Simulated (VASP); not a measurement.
A run of VASP 6.6.1 is set up as follows.

File INCAR:

```
ALGO     = Normal         # electronic algorithm
DIPOL    = 0.5 0.5 0.500
EDIFF    = 1E-6           # SCF threshold, eV
ENCUT    = 410            # plane-wave cutoff, eV
GGA      = RE             # functional
GGA_COMPAT= F            
IDIPOL   = 3            
ISIF     = 2              # what is computed and relaxed
ISMEAR   = 0              # smearing method
IVDW     = 12             # dispersion correction
LASPH    = T              # aspherical terms in the spheres
LCHARG   = F              # write CHGCAR
LDIPOL   = T            
LREAL    = F              # projectors in reciprocal space
LWAVE    = F              # write WAVECAR
NBANDS   = 20             # bands
NELM     = 120            # most SCF steps
NELMDL   = -8           
PREC     = Accurate       # precision mode
SIGMA    = 0.1            # smearing width, eV
```

Contents of KPOINTS:

```
k-points
0
Gamma
  12 12 1
```

The input POSCAR:

```
GeSe2
1.0
    3.4969290798      0.0000000000      0.0000000000
   -1.7484645399      3.0284294184      0.0000000000
    0.0000000000      0.0000000000     32.0000000000
Ge Se
1 2
Direct
    0.0000000000      0.0000000000      0.5000000000
    0.3333333333      0.6666666667      0.5524841724
    0.3333333333      0.6666666667      0.4475158276
```

Potentials or basis: VASP PAW PBE potentials, release 64 (Ge_d, Se).

Command:

```bash
$ cat potpaw_PBE.64/Ge_d/POTCAR potpaw_PBE.64/Se/POTCAR > POTCAR
$ mpirun -np 1 vasp_std > vasp.out
```

(1) Estimate the band gap on the k mesh.

(2) Predict the dispersion energy per atom.

Answers

(1) zero (bands 13 and 14 overlap by 1.15 eV).

(2) -0.517 eV.

Caveat: three body term missing.

The revPBE+D3(BJ) single point behind this (3 atoms in its input) needed 1.8 min of wall time on one MPI rank of Intel Xeon 8481C. The host was shared with other jobs, which can slow a run.
